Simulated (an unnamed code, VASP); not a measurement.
**La2Hf2O: VASP beside the unnamed code**

```xyz
5
Lattice="-2.4846 2.4846 4.6192 2.4846 -2.4846 4.6192 2.4846 2.4846 -4.6192" Properties=species:S:1:pos:R:3 pbc="T T T"
La    0.0000    2.4846    0.0000
La    2.4846    0.0000    0.0000
Hf    0.0000    2.4846    2.3096
Hf    2.4846    0.0000    2.3096
O     0.0000    0.0000    4.6192
```

Alike in both runs: task relaxation of cell and atoms; functional PBE; k mesh 6 × 6 × 6; occupations gaussian, width 0.1 eV; no spin polarisation.

|  | VASP | unnamed code |
| --- | --- | --- |
| version | VASP 6.6.1 | unnamed code |
| potentials or method | VASP PAW PBE potentials, release 64 (La, Hf_pv, O), cutoff 600 eV | scalar-relativistic, plane waves, PAW |
| valence electrons in the cell | 48 | 80 |

|  | VASP | unnamed code | unnamed code less VASP |
| --- | --- | --- | --- |
| gap on the k mesh at the Fermi level, each at its own relaxed structure (eV) | none | none | - |
| relaxed volume (Å³/atom) | 27.60 | 28.19 | +0.584 |
| relaxed length of the cell vector where the two differ most in proportion (Å) | 7.242 | 7.353 | +0.1108 |

A gap of «none» marks a metal or a gap that the smearing closes. VASP's potentials hold 48 valence electrons a cell and the unnamed code's 80, so a difference there can come from the potentials and not from the codes.

Spin-orbit coupling is off throughout. Noted on VASP's run: the volume moved by over 15 %.

Time and hardware:

|  | VASP | unnamed code |
| --- | --- | --- |
| wall time | not given | 146 s |
| run on | 1 core | 1 thread |
| processor | AMD EPYC 7R13 | Intel Xeon at 2.6 GHz (Ice Lake) |
| launch command | `mpirun -np 1 vasp_std > vasp.out` | `dft run input.yaml --threads 1 --pin off --max-ram 2560MiB --backend cpu --events-out ev --progress --plain --runs-dir out` |

Each time is that of a single run on a host shared with other jobs, which can slow it. The unnamed code's time covers its whole relaxation, of 15 steps. The unnamed code was a development build. These times show the scale of the cost.
